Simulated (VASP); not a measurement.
# TiO2 (C2/c) in VASP: a series of runs, part 2 of 2

VASP 6.6.1.

**3. Single point, PBEsol+D3(BJ)**

This run uses another cell than the first one, of 12.02 Å³/atom.

The input, INCAR:

```
SYSTEM = TiO2
PREC = Accurate ; ENCUT = 520
EDIFF = 1E-7 ; ISMEAR = 0
SIGMA = 0.01 ; LREAL = .False.
LASPH = .True. ; NELM = 80
ALGO = Normal ; ISIF = 2
LWAVE = .False. ; LCHARG = .True.
GGA = PS ; IVDW = 12
LELF = .True. ; LVHAR = .True.
NBANDS = 33
```

The input, KPOINTS:

```
regular mesh
0
Gamma
  6 6 4
  0 0 0
```

The input, POSCAR:

```
TiO2
1.0
    2.7298769378     -2.7305034094      0.0000000000
    2.7298769378      2.7305034094      0.0000000000
   -2.6567351119      0.0000000000      4.8389002966
Ti O
2 4
Direct
    0.1341100000      0.8658900000      0.2500000000
    0.8658900000      0.1341100000      0.7500000000
    0.3312210000      0.0887550000      0.6671490000
    0.6687790000      0.9112450000      0.3328510000
    0.9112450000      0.6687790000      0.8328510000
    0.0887550000      0.3312210000      0.1671490000
```

Potentials or basis: VASP PAW PBE potentials, release 64 (Ti_sv, O).

On the command line:

```bash
> cat potpaw_PBE.64/Ti_sv/POTCAR potpaw_PBE.64/O/POTCAR > POTCAR
> mpirun -np 1 vasp_std > vasp.out
```

OUTCAR:

```text
SYSTEM = TiO2
   PREC = Accurate
   ENCUT = 520
   EDIFF = 1E-7
   ISMEAR = 0
   LREAL = .False.
   LASPH = .True.
   NELM = 80
   ISIF = 2
   GGA = PS
   IVDW = 12
 IVDW          = 12

 ion  position               nearest neighbor table
   1  0.134  0.866  0.250-   4 1.95   6 1.95   6 1.99   4 1.99   3 2.02   5 2.02
   2  0.866  0.134  0.750-   5 1.95   3 1.95   5 1.99   3 1.99   6 2.02   4 2.02
   3  0.331  0.089  0.667-   2 1.95   2 1.99   1 2.02
   4  0.669  0.911  0.333-   1 1.95   1 1.99   2 2.02
   5  0.911  0.669  0.833-   2 1.95   2 1.99   1 2.02
   6  0.089  0.331  0.167-   1 1.95   1 1.99   2 2.02

  LATTYP: Found a base centered monoclinic cell.
 ALAT       =     5.4597538756
 B/A-ratio  =     1.0002294871
 C/A-ratio  =     1.0110809974
 COS(beta)  =    -0.4812705001

  Lattice vectors:

 A1 = (   2.7298769378,  -2.7305034094,   0.0000000000)
 A2 = (   2.7298769378,   2.7305034094,   0.0000000000)
 A3 = (  -2.6567351119,   0.0000000000,   4.8389002966)

Analysis of symmetry for initial positions (statically):
=====================================================================
 Subroutine PRICEL returns:
 Original cell was already a primitive cell.

[... 184 lines left out ...]
 fundamental gap:      1.9522254320
 Fermi energy:         2.8128805015

 k-point     1 :       0.0000    0.0000    0.0000
  band No.  band energies     occupation
      1     -53.5848      2.00000
      2     -53.5368      2.00000
      3     -30.0912      2.00000
      4     -29.8914      2.00000
      5     -29.8907      2.00000
      6     -29.8348      2.00000
[... 853 lines left out ...]
     32       8.3837      0.00000
     33       8.6202      0.00000

 [... further k-points ...]

------------------------ aborting loop because EDIFF is reached ----------------------------------------

 Edisp (eV)   -1.11068

 E8    (eV) :    -0.6974

  FORCE on cell =-STRESS in cart. coord.  units (eV):
  Direction    XX          YY          ZZ          XY          YZ          ZX
  --------------------------------------------------------------------------------------
  -------------------------------------------------------------------------------------
  Total      -6.35700    -6.36761    -6.36632     0.00000     0.00000    -0.24469
  in kB    -141.18879  -141.42449  -141.39577     0.00000     0.00000    -5.43464
  external pressure =     -141.34 kB  Pullay stress =        0.00 kB

 VOLUME and BASIS-vectors are now :
 -----------------------------------------------------------------------------
  energy-cutoff  :      520.00
  volume of cell :       72.14
      direct lattice vectors                 reciprocal lattice vectors
     2.729876938 -2.730503409  0.000000000     0.183158440 -0.183116417  0.100560753
     2.729876938  2.730503409  0.000000000     0.183158440  0.183116417  0.100560753
    -2.656735112  0.000000000  4.838900297     0.000000000  0.000000000  0.206658525

 POSITION                                       TOTAL-FORCE (eV/Angst)
 -----------------------------------------------------------------------------------
      2.06569      1.99813      1.20973        -0.000000      0.031594     -0.000000
      0.73733     -1.99813      3.62918        -0.000000     -0.031594      0.000000
     -0.62596     -0.66205      3.22827         0.028392     -0.062683     -0.350674
      3.42897      0.66205      1.61063        -0.028392      0.062683      0.350674
      2.10061     -0.66205      4.03008        -0.028392     -0.062683      0.350674
      0.70241      0.66205      0.80882         0.028392      0.062683     -0.350674
 -----------------------------------------------------------------------------------
    total drift:                                0.000000     -0.000000     -0.000000

  FREE ENERGIE OF THE ION-ELECTRON SYSTEM (eV)
  ---------------------------------------------------
  free  energy   TOTEN  =       -57.1666069566 eV

  energy  without entropy=      -57.1666069566  energy(sigma->0) =      -57.16660696
```

OSZICAR:

```text
N       E                     dE             d eps       ncg     rms          rms(c)
DAV:   1     0.655082509311E+03    0.65508E+03   -0.24258E+04  3102   0.168E+03
DAV:   2     0.296720755457E+02   -0.62541E+03   -0.58035E+03  3430   0.506E+02
DAV:   3    -0.667751276686E+02   -0.96447E+02   -0.94948E+02  4291   0.188E+02
DAV:   4    -0.725742261351E+02   -0.57991E+01   -0.57871E+01  4766   0.436E+01
DAV:   5    -0.728466186903E+02   -0.27239E+00   -0.27236E+00  3978   0.687E+00    0.301E+01
DAV:   6    -0.566158451040E+02    0.16231E+02   -0.77564E+01  4421   0.854E+01    0.118E+01
DAV:   7    -0.564239599855E+02    0.19189E+00   -0.15411E+01  4143   0.332E+01    0.890E+00
DAV:   8    -0.561876563693E+02    0.23630E+00   -0.59619E-01  4050   0.672E+00    0.608E+00
DAV:   9    -0.561232345290E+02    0.64422E-01   -0.90936E-01  4264   0.106E+01    0.257E+00
DAV:  10    -0.560747250059E+02    0.48510E-01   -0.49799E-01  4301   0.644E+00    0.116E+00
DAV:  11    -0.560572788007E+02    0.17446E-01   -0.79939E-02  3955   0.183E+00    0.541E-01
DAV:  12    -0.560566201352E+02    0.65867E-03   -0.12370E-02  3908   0.132E+00    0.205E-01
DAV:  13    -0.560559596300E+02    0.66051E-03   -0.11773E-03  4201   0.376E-01    0.544E-02
DAV:  14    -0.560559218409E+02    0.37789E-04   -0.34158E-04  4411   0.201E-01    0.257E-02
DAV:  15    -0.560559245896E+02   -0.27487E-05   -0.66349E-05  4011   0.764E-02    0.116E-02
DAV:  16    -0.560559247122E+02   -0.12265E-06   -0.45291E-06  3883   0.204E-02    0.596E-03
DAV:  17    -0.560559241804E+02    0.53178E-06   -0.19955E-06  4245   0.101E-02    0.948E-04
DAV:  18    -0.560559242441E+02   -0.63662E-07   -0.81610E-08  2280   0.253E-03
   1 F= -.57166607E+02 E0= -.57166607E+02  d E =-.103604E-16
```

stdout:

```text
POSCAR found type information on POSCAR TiO
 POSCAR found :  2 types and       6 ions
 scaLAPACK will be used
 -----------------------------------------------------------------------------
|                                                                             |
|                                                                             |
|     You enforced a specific xc type in the INCAR file but a different       |
|     I HOPE YOU KNOW WHAT YOU ARE DOING!                                     |
|                                                                             |
 -----------------------------------------------------------------------------

 LDA part: xc-table for (Slater+PW92), standard interpolation
 POSCAR, INCAR and KPOINTS ok, starting setup
 FFT: planning ... GRIDC
 FFT: planning ... GRID_SOFT
 FFT: planning ... GRID
 WAVECAR not read
 entering main loop
```

Run time: 3.1 min. Hardware: 1 thread of AMD EPYC 7R43 (Zen 3), shared host; peak memory 0.19 GiB.

What came out:

| Quantity | Value |
| --- | --- |
| Free energy | -57.1666 eV |
| Pressure | -14.1 GPa |
| Largest force | 0.357 eV/Å |
| Band gap on the k mesh | 1.95 eV (least direct gap 2.27 eV) |
| Dispersion energy per atom | -0.185 eV |

Forces on the atoms (eV/Å):
```
Ti   0.000  0.032  0.000
Ti   0.000 -0.032  0.000
O    0.028 -0.063 -0.351
O   -0.028  0.063  0.351
O   -0.028 -0.063  0.351
O    0.028  0.063 -0.351
```

Caveat: three body term missing; the cell stands under tension; the PAW data sets were made with another functional, which shifts forces and pressure a little. A k mesh can miss the band edges.

**4. Single point, PBEsol+D3(BJ)**

This run uses another cell than the first one, of 12.34 Å³/atom.

The input, INCAR:

```
SYSTEM = TiO2
ALGO = Normal
EDIFF = 1E-6
ENCUT = 520
GGA = PS
ISIF = 2
ISMEAR = 0
IVDW = 12
LASPH = .True.
LCHARG = .False.
LREAL = .False.
LWAVE = .False.
NBANDS = 33
NELM = 100
PREC = Accurate
SIGMA = 0.01
```

The input, KPOINTS:

```
k-points
0
Gamma
  6 6 4
  0 0 0
```

Edit POSCAR of step 3 so:

```diff
@@ -2,5 +2,5 @@
 1.0
-    2.7298769378     -2.7305034094      0.0000000000
-    2.7298769378      2.7305034094      0.0000000000
-   -2.6567351119      0.0000000000      4.8389002966
+    2.7533105040     -2.7539423534      0.0000000000
+    2.7533105040      2.7539423534      0.0000000000
+   -2.6795408206      0.0000000000      4.8804379532
 Ti O
```

On the command line:

```bash
> cat potpaw_PBE.64/Ti_sv/POTCAR potpaw_PBE.64/O/POTCAR > POTCAR
> mpirun -np 1 vasp_std > vasp.out
```

It took 3.2 min on 1 thread of AMD EPYC 7R43 (Zen 3), shared host; peak memory 0.21 GiB.

The run converged. Its results:

* Free energy: -56.9801 eV
* Pressure: -18.1 GPa
* Largest force: 0.484 eV/Å
* Band gap on the k mesh: 1.90 eV (least direct gap 2.21 eV)
* Dispersion energy per atom: -0.180 eV

Forces on the atoms (eV/Å):
```
Ti   0.000  0.003  0.000
Ti   0.000 -0.003  0.000
O    0.047 -0.086 -0.474
O   -0.047  0.086  0.474
O   -0.047 -0.086  0.474
O    0.047  0.086 -0.474
```

Stress tensor (GPa, compression positive):
```
-18.03   0.00  -0.71
  0.00 -18.04   0.00
 -0.71   0.00 -18.26
```

Levels at points of the mesh, in eV from the valence-band top:
```tsv
k point	band 21	band 22	band 23	band 24	band 25	band 26	band 27	band 28
(0.00, 0.00, 0.00)	-0.80	-0.73	-0.40	-0.40	1.90	2.55	3.51	3.52
(0.50, 0.00, 0.00)	-1.76	-0.93	-0.83	-0.62	2.95	3.09	3.12	3.34
(0.50, 0.50, 0.00)	-2.08	-1.80	-0.01	0.00	2.96	2.99	3.24	3.56
(0.00, 0.00, 0.50)	-1.25	-1.25	-0.14	-0.14	2.21	2.21	3.35	3.35
(0.50, 0.00, 0.50)	-1.79	-0.92	-0.82	-0.61	2.82	3.18	3.21	3.23
(0.50, 0.50, 0.50)	-1.94	-1.94	-0.02	-0.02	2.98	2.98	3.41	3.41
```

Caveat: three body term missing; the cell stands under tension; the PAW data sets were made with another functional, which shifts forces and pressure a little. A k mesh can miss the band edges.

**5. Single point, PBEsol+D3(BJ)**

This run uses another cell than the first one, of 12.65 Å³/atom.

The input, INCAR:

```
ALGO     = Normal         # electronic algorithm
EDIFF    = 1E-6           # SCF threshold, eV
ENCUT    = 520            # plane-wave cutoff, eV
GGA      = PS             # functional
ISIF     = 2              # what is computed and relaxed
ISMEAR   = 0              # smearing method
IVDW     = 12             # dispersion correction
LASPH    = True           # aspherical terms in the spheres
LCHARG   = True           # write CHGCAR
LELF     = True           # ELF
LREAL    = False          # projectors in reciprocal space
LVHAR    = True         
LWAVE    = False          # write WAVECAR
NBANDS   = 33             # bands
NELM     = 80             # most SCF steps
PREC     = Accurate       # precision mode
SIGMA    = 0.01           # smearing width, eV
```

The input, KPOINTS:

```
k-points
0
Gamma
  6 6 4
```

Edit POSCAR of step 4 so:

```diff
@@ -2,5 +2,5 @@
 1.0
-    2.7533105040     -2.7539423534      0.0000000000
-    2.7533105040      2.7539423534      0.0000000000
-   -2.6795408206      0.0000000000      4.8804379532
+    2.7763518305     -2.7769889676      0.0000000000
+    2.7763518305      2.7769889676      0.0000000000
+   -2.7019647989      0.0000000000      4.9212803370
 Ti O
```

On the command line:

```bash
> cat potpaw_PBE.64/Ti_sv/POTCAR potpaw_PBE.64/O/POTCAR > POTCAR
> mpirun -np 1 vasp_std > vasp.out
```

Wall time 3.5 min (1 thread of AMD EPYC 7R43 (Zen 3), shared host); peak memory 0.19 GiB.

Results (log left out):

* Free energy: -56.7501 eV
* Pressure: -21.5 GPa
* Largest force: 0.599 eV/Å
* Band gap on the k mesh: 1.84 eV (least direct gap 2.15 eV)
* Dispersion energy per atom: -0.176 eV

Forces on the atoms (eV/Å):
```
Ti   0.000 -0.023  0.000
Ti   0.000  0.023  0.000
O    0.065 -0.108 -0.586
O   -0.065  0.108  0.586
O   -0.065 -0.108  0.586
O    0.065  0.108 -0.586
```

Stress tensor (GPa, compression positive):
```
-21.40   0.00  -0.86
  0.00 -21.40   0.00
 -0.86   0.00 -21.82
```

Levels at points of the mesh, in eV from the valence-band top:
| k point | band 21 | band 22 | band 23 | band 24 | band 25 | band 26 | band 27 | band 28 |
| --- | --- | --- | --- | --- | --- | --- | --- | --- |
| (0.00, 0.00, 0.00) | -0.81 | -0.73 | -0.38 | -0.38 | 1.84 | 2.47 | 3.38 | 3.39 |
| (0.50, 0.00, 0.00) | -1.71 | -0.95 | -0.80 | -0.61 | 2.85 | 2.98 | 3.01 | 3.21 |
| (0.50, 0.50, 0.00) | -2.03 | -1.76 | -0.02 | 0.00 | 2.85 | 2.88 | 3.13 | 3.43 |
| (0.00, 0.00, 0.50) | -1.24 | -1.24 | -0.14 | -0.14 | 2.14 | 2.14 | 3.23 | 3.23 |
| (0.50, 0.00, 0.50) | -1.73 | -0.95 | -0.78 | -0.61 | 2.72 | 3.06 | 3.09 | 3.12 |
| (0.50, 0.50, 0.50) | -1.90 | -1.90 | -0.02 | -0.02 | 2.87 | 2.87 | 3.29 | 3.29 |

Caveat: three body term missing; the cell stands under tension; the PAW data sets were made with another functional, which shifts forces and pressure a little. A k mesh can miss the band edges.

**6. Overview**

```csv
cell,gap on the mesh (eV),pressure (GPa),largest force (eV/Å)
"a = 3.827, b = 3.827, c = 5.472 Å, angles 109.9, 109.9, 90.0°, 6 atoms",2.01,-9.5,0.22
"a = 3.861, b = 3.861, c = 5.520 Å, angles 109.9, 109.9, 90.0°, 6 atoms",1.95,-14.1,0.36
"a = 3.894, b = 3.894, c = 5.568 Å, angles 109.9, 109.9, 90.0°, 6 atoms",1.90,-18.1,0.48
"a = 3.927, b = 3.927, c = 5.614 Å, angles 109.9, 109.9, 90.0°, 6 atoms",1.84,-21.5,0.60
```

Alike in all rows: task single point; level PBEsol+D3(BJ); potentials or basis VASP PAW PBE potentials, release 64 (Ti_sv, O); no spin polarisation; k mesh 6 × 6 × 4; cutoff (eV) 520; smearing gaussian 0.01 eV.

Caveats: three body term missing; the cell stands under tension; the PAW data sets were made with another functional, which shifts forces and pressure a little.

Absolute energies hang on the potentials; compare differences alone.
